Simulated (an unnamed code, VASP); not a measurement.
# Two plane-wave programs on Ba

INCAR

```
PREC = Accurate ; ENCUT = 500
EDIFF = 1E-7 ; ISMEAR = 0
SIGMA = 0.1 ; LREAL = False
LASPH = True ; NELM = 120
ALGO = Normal ; ISIF = 3
LWAVE = False ; LCHARG = False
GGA = PS ; IBRION = 2
NSW = 80 ; EDIFFG = -0.01
GGA_COMPAT = False ; NELMIN = 4
```

Contents of KPOINTS:

```
regular mesh
0
Gamma
  12 12 6
```

POSCAR

```
Ba
1.0
    3.8978841320      0.0000000000      0.0000000000
   -1.9489420660      3.3756666793      0.0000000000
    0.0000000000      0.0000000000      7.4275705413
Ba
2
Direct
    0.3333333333      0.6666666667      0.2500000000
    0.6666666667      0.3333333333      0.7500000000
```

Input for the unnamed code:

```yaml
crystal:
  lattice:
    - [3.897884132, 0.0, 0.0]
    - [-1.948942066, 3.3756666793, 0.0]
    - [0.0, 0.0, 7.4275705413]
  atoms:
    - { symbol: Ba, position: [0.3333333333, 0.6666666667, 0.25] }
    - { symbol: Ba, position: [0.6666666667, 0.3333333333, 0.75] }
basis:
  ecutwfc: 420
kpoints:
  mp_grid: { grid: [12, 12, 6] }
hamiltonian:
  xc: pbesol
scf:
  occupations: { method: gaussian, width: 0.1 }
output:
  forces: true
  stress: true
  eigenvalues: true
  write_density: true
  write_potential: true
  elf: true
  volumetric_format: npy
relax:
  adjacent_minimum: "off"
  f_tol: 0.01
  max_steps: 60
  cell: { stress_tol: 0.1 }
```

Alike in both runs: task relaxation of cell and atoms; functional PBEsol; k mesh 12 × 12 × 6; occupations gaussian, width 0.1 eV; no spin polarisation.

|  | VASP | unnamed code |
| --- | --- | --- |
| version | VASP 6.6.1 | unnamed code |
| potentials or method | VASP PAW PBE potentials, release 64 (Ba_sv), cutoff 500 eV | scalar-relativistic, plane waves, PAW |
| valence electrons in the cell | 20 | 20 |

|  | VASP | unnamed code | unnamed code less VASP |
| --- | --- | --- | --- |
| gap on the k mesh at the Fermi level, each at its own relaxed structure (eV) | none | none | - |
| relaxed volume (Å³/atom) | 58.43 | 57.67 | -0.764 |
| relaxed cell length with the largest relative difference (Å) | 4.355 | 4.334 | -0.0205 |

VASP's potentials were made for PBE, not for PBEsol. A gap of «none» marks a metal or a gap that the smearing closes.

Neither program's run includes spin-orbit coupling. Noted on VASP's run: the volume moved by over 15 %.

How long it took:

|  | unnamed code | VASP |
| --- | --- | --- |
| wall time | 47 s | not given |
| run on | 1 thread | 1 core |
| processor | Arm Neoverse V1 | Intel Xeon 6975P-C (Granite Rapids) |
| launch command | `dft run input.yaml --threads 1 --pin off --max-ram 2560MiB --backend cpu --events-out ev --progress --plain --runs-dir out` | `mpirun -np 1 vasp_std > vasp.out` |

Each time is that of a single run on a shared host, so it is rough. The unnamed code's time covers its whole relaxation, of 6 steps. The unnamed code was a development build. These times show the scale of the cost.
